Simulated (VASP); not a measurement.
# BH7C16 in VASP: further runs, part 2 of 2

VASP 6.6.1. Earlier steps stand in the parts before.

### 4 Single point, PBE

INCAR reads:

```
SYSTEM = BH7C16
PREC = Accurate ; ENCUT = 520
EDIFF = 1E-6 ; ISMEAR = 0
SIGMA = 0.05 ; LREAL = Auto
LASPH = .TRUE. ; NELM = 100
ALGO = Normal ; ISIF = 2
LWAVE = .FALSE. ; LCHARG = .FALSE.
GGA = PE ; NBANDS = 55
```

KPOINTS reads:

```
Automatic mesh
0
G
  3 3 1
  0 0 0
```

POSCAR reads:

```
BH7C16
1.0
    5.0487420000      0.0000000000      0.0000000000
    2.5243710000      4.3723390000      0.0000000000
    0.0000000000      0.0000000000     16.6764260000
H C B
7 16 1
Direct
    0.1666667848      0.1666666285      0.0599648870
    0.6666667848      0.1666666285      0.0599648870
    0.1666666285      0.6666667429      0.0599648870
    0.6666666285      0.6666667429      0.0599648870
    0.9896857005      0.0051514761      0.3469053261
   -0.0144745595      0.5072429196      0.3444940181
    0.3663346381      0.3168404829      0.4178286163
    0.1666667848      0.1666666285      0.1259263226
    0.6666667848      0.1666666285      0.1259263226
    0.1666666285      0.6666667429      0.1259263226
    0.6666666285      0.6666667429      0.1259263226
   -0.1666666285      0.3333332571      0.1568253294
    0.3333333715      0.3333332571      0.1568253294
   -0.1666667848      0.8333333715      0.1568253294
    0.3333332152      0.8333333715      0.1568253294
   -0.1677605198      0.3294236792      0.2497318670
    0.3248341076      0.3375824702      0.2456789602
   -0.1677613150      0.8383377867      0.2497307277
    0.3399755725      0.8300127232      0.2571364512
    0.0049630456     -0.0024826529      0.2803952118
    0.5035870746      0.0128585638      0.2826671614
   -0.0099404576      0.5049720527      0.2781347154
    0.5035852338      0.4835581139      0.2826663819
    0.4672901422      0.2663549190      0.3508344054
```

Launch:

```console
cat potpaw_PBE.64/H/POTCAR potpaw_PBE.64/C/POTCAR potpaw_PBE.64/B/POTCAR > POTCAR
mpirun -np 1 vasp_std > vasp.out
```

It took 9.6 min on 1 thread of Intel Xeon 8259CL, shared host; peak memory 0.47 GiB.

Results (log left out):

```
Free energy            : -174.8373 eV
Largest force          : 2.432 eV/Å
Band gap on the k mesh : 2.54 eV
```

Forces on the atoms (eV/Å):
```
H   -0.010 -0.043 -0.229
H   -0.042  0.024 -0.181
H    0.032  0.030 -0.229
H    0.019 -0.011 -0.228
H   -0.001  0.001  0.029
H   -0.002  0.001  0.027
H   -0.001  0.001  0.009
C   -0.065 -0.108  1.181
C    0.068 -0.039  1.029
C    0.061  0.110  1.181
C   -0.082  0.047  1.265
C   -0.146 -0.124 -0.904
C   -0.336  0.194 -2.401
C    0.035  0.189 -0.905
C    0.462 -0.267  0.285
C    0.001  0.005  0.002
C   -0.006  0.004  0.003
C   -0.004 -0.003  0.003
C    0.010 -0.006 -0.002
C    0.000  0.000  0.007
C   -0.007 -0.014  0.017
C    0.008 -0.005  0.007
C    0.008  0.012  0.018
B   -0.001  0.001  0.016
```

Levels at points of the mesh, in eV from the valence-band top:
| k point | band 33 | band 34 | band 35 | band 36 | band 37 | band 38 | band 39 | band 40 | band 41 | band 42 |
| --- | --- | --- | --- | --- | --- | --- | --- | --- | --- | --- |
| (0.00, 0.00, 0.00) | -1.46 | -1.36 | -0.97 | -0.09 | 0.00 | 2.54 | 3.32 | 4.06 | 4.99 | 5.72 |

Caveat: the k points lie up to 0.48 Å⁻¹ apart; there is no dipole correction, which matters where the two faces differ.

### 5 Single point, PBE

INCAR reads:

```
SYSTEM = BH7C16
PREC     = Accurate       ! precision mode
ENCUT    = 520            ! plane-wave cutoff, eV
EDIFF    = 1E-6           ! SCF threshold, eV
ISMEAR   = 0              ! smearing method
SIGMA    = 0.05           ! smearing width, eV
LREAL    = Auto         
LASPH    = .True.         ! aspherical terms in the spheres
NELM     = 80             ! most SCF steps
ALGO     = Normal         ! electronic algorithm
ISIF     = 2              ! what is computed and relaxed
LWAVE    = .False.        ! write WAVECAR
LCHARG   = .False.        ! write CHGCAR
GGA      = PE             ! functional
NBANDS   = 55             ! bands
```

KPOINTS reads:

```
regular mesh
0
Gamma
  3 3 1
  0 0 0
```

POSCAR reads:

```
BH7C16
1.0
    5.0487420000      0.0000000000      0.0000000000
    2.5243710000      4.3723390000      0.0000000000
    0.0000000000      0.0000000000     16.6764260000
H C B
7 16 1
Direct
    0.1666667848      0.1666666285      0.0599648870
    0.6666667848      0.1666666285      0.0599648870
    0.1666666285      0.6666667429      0.0599648870
    0.6666666285      0.6666667429      0.0599648870
    1.5052564814      0.0052287803      0.3469114425
    1.0071998910      0.5071107249      0.3444900604
    0.8169265187      0.3167794171      0.4178330537
    0.1666667848      0.1666666285      0.1259262626
    0.6666667848      0.1666666285      0.1259262626
    0.1666666285      0.6666667429      0.1259262626
    0.6666666285      0.6666667429      0.1259262626
   -0.1666666285      0.3333332571      0.1568252694
    0.3333333715      0.3333332571      0.1568252694
   -0.1666665867      0.8333333715      0.1568252694
    0.3333334133      0.8333333715      0.1568252694
   -0.1623962227      0.3376245529      0.2457033060
    0.3382914117      0.3294099565      0.2497159763
   -0.1705827453      0.8382865555      0.2497163361
    0.3299824055      0.8299710978      0.2571681126
   -0.0164799439      0.0128828071      0.2826712390
    0.4975028601     -0.0025165020      0.2803738043
    0.0048814384      0.5048865150      0.2781570224
    0.5128972374      0.4835066540      0.2826723784
    0.7662344393      0.2662037413      0.3508742221
```

Launch:

```console
cat potpaw_PBE.64/H/POTCAR potpaw_PBE.64/C/POTCAR potpaw_PBE.64/B/POTCAR > POTCAR
mpirun -np 1 vasp_std > vasp.out
```

Wall time 9.1 min (1 thread of Intel Xeon 8259CL, shared host); peak memory 0.47 GiB.

Results (log left out):

- Free energy: -174.8373 eV
- Largest force: 2.423 eV/Å
- Band gap on the k mesh: 2.54 eV

Forces in eV/Å, atoms in the order of the input:
```
H    0.010 -0.043 -0.229
H    0.042  0.024 -0.180
H   -0.019 -0.011 -0.228
H   -0.032  0.030 -0.229
H   -0.001 -0.001  0.017
H    0.003  0.003  0.037
H   -0.002  0.000  0.011
C    0.064 -0.108  1.181
C   -0.067 -0.038  1.031
C    0.082  0.048  1.264
C   -0.062  0.110  1.181
C    0.337  0.195 -2.392
C    0.143 -0.123 -0.907
C   -0.035  0.185 -0.907
C   -0.464 -0.268  0.286
C   -0.009 -0.008 -0.011
C    0.002  0.004  0.013
C    0.005  0.000  0.013
C   -0.006 -0.003 -0.010
C    0.001 -0.024  0.021
C    0.005  0.005  0.025
C    0.016  0.007 -0.017
C   -0.022  0.014  0.021
B    0.007  0.003  0.008
```

Levels at points of the mesh, in eV from the valence-band top:
```
           k point  band 35  band 36  band 37  band 38  band 39  band 40
(0.00, 0.00, 0.00)    -0.97    -0.09     0.00     2.54     3.32     4.06
```

Caveat: the k points lie up to 0.48 Å⁻¹ apart; there is no dipole correction, which matters where the two faces differ.

### 6 Single point, PBE

INCAR reads:

```
ALGO = Normal ; EDIFF = 1E-7
ENCUT = 520 ; GGA = PE
ISIF = 2 ; ISMEAR = 0
LASPH = True ; LCHARG = False
LREAL = Auto ; LWAVE = False
NBANDS = 55 ; NELM = 60
PREC = Accurate ; SIGMA = 0.05
```

KPOINTS reads:

```
k-points
0
Gamma
  3 3 1
```

POSCAR reads:

```
BH7C16
1.0
    5.0487420000      0.0000000000      0.0000000000
    2.5243710000      4.3723390000      0.0000000000
    0.0000000000      0.0000000000     16.6764260000
H C B
7 16 1
Direct
    0.1666667848      0.1666666285      0.0599648870
    0.6666667848      0.1666666285      0.0599648870
    0.1666666285      0.6666667429      0.0599648870
    0.6666666285      0.6666667429      0.0599648870
    0.9896857005      0.0051514761      0.3469053261
   -0.0144745595      0.5072429196      0.3444940181
    0.3663346381      0.3168404829      0.4178286163
    0.1666667848      0.1666666285      0.1259263226
    0.6666667848      0.1666666285      0.1259263226
    0.1666666285      0.6666667429      0.1259263226
    0.6666666285      0.6666667429      0.1259263226
   -0.1666666285      0.3333332571      0.1568253294
    0.3333333715      0.3333332571      0.1568253294
   -0.1666667848      0.8333333715      0.1568253294
    0.3333332152      0.8333333715      0.1568253294
   -0.1677605198      0.3294236792      0.2497318670
    0.3248341076      0.3375824702      0.2456789602
   -0.1677613150      0.8383377867      0.2497307277
    0.3399755725      0.8300127232      0.2571364512
    0.0049630456     -0.0024826529      0.2803952118
    0.5035870746      0.0128585638      0.2826671614
   -0.0099404576      0.5049720527      0.2781347154
    0.5035852338      0.4835581139      0.2826663819
    0.4672901422      0.2663549190      0.3508344054
```

Potentials or basis: VASP PAW PBE potentials, release 64 (H, C, B).

Launch:

```console
cat potpaw_PBE.64/H/POTCAR potpaw_PBE.64/C/POTCAR potpaw_PBE.64/B/POTCAR > POTCAR
mpirun -np 1 vasp_std > vasp.out
```

Run time: 9 min. Hardware: 1 thread of Intel Xeon 8259CL, shared host; peak memory 0.47 GiB.

Results (log left out):

```
Free energy            : -174.8373 eV
Largest force          : 2.432 eV/Å
Band gap on the k mesh : 2.54 eV
```

Forces in eV/Å, atoms in the order of the input:
```
H   -0.010 -0.043 -0.229
H   -0.042  0.024 -0.181
H    0.032  0.030 -0.229
H    0.019 -0.011 -0.228
H   -0.001  0.001  0.029
H   -0.002  0.001  0.027
H   -0.001  0.001  0.009
C   -0.065 -0.108  1.181
C    0.068 -0.039  1.029
C    0.061  0.110  1.181
C   -0.082  0.047  1.265
C   -0.146 -0.124 -0.904
C   -0.336  0.194 -2.401
C    0.035  0.189 -0.905
C    0.462 -0.267  0.285
C    0.001  0.005  0.002
C   -0.006  0.004  0.003
C   -0.004 -0.003  0.003
C    0.010 -0.006 -0.002
C    0.000  0.000  0.007
C   -0.007 -0.014  0.017
C    0.008 -0.005  0.007
C    0.008  0.012  0.018
B   -0.001  0.001  0.016
```

Levels at points of the mesh, in eV from the valence-band top:
| k point | band 35 | band 36 | band 37 | band 38 | band 39 | band 40 |
| --- | --- | --- | --- | --- | --- | --- |
| (0.00, 0.00, 0.00) | -0.97 | -0.09 | 0.00 | 2.54 | 3.32 | 4.06 |

Caveat: the k points lie up to 0.48 Å⁻¹ apart; there is no dipole correction, which matters where the two faces differ.
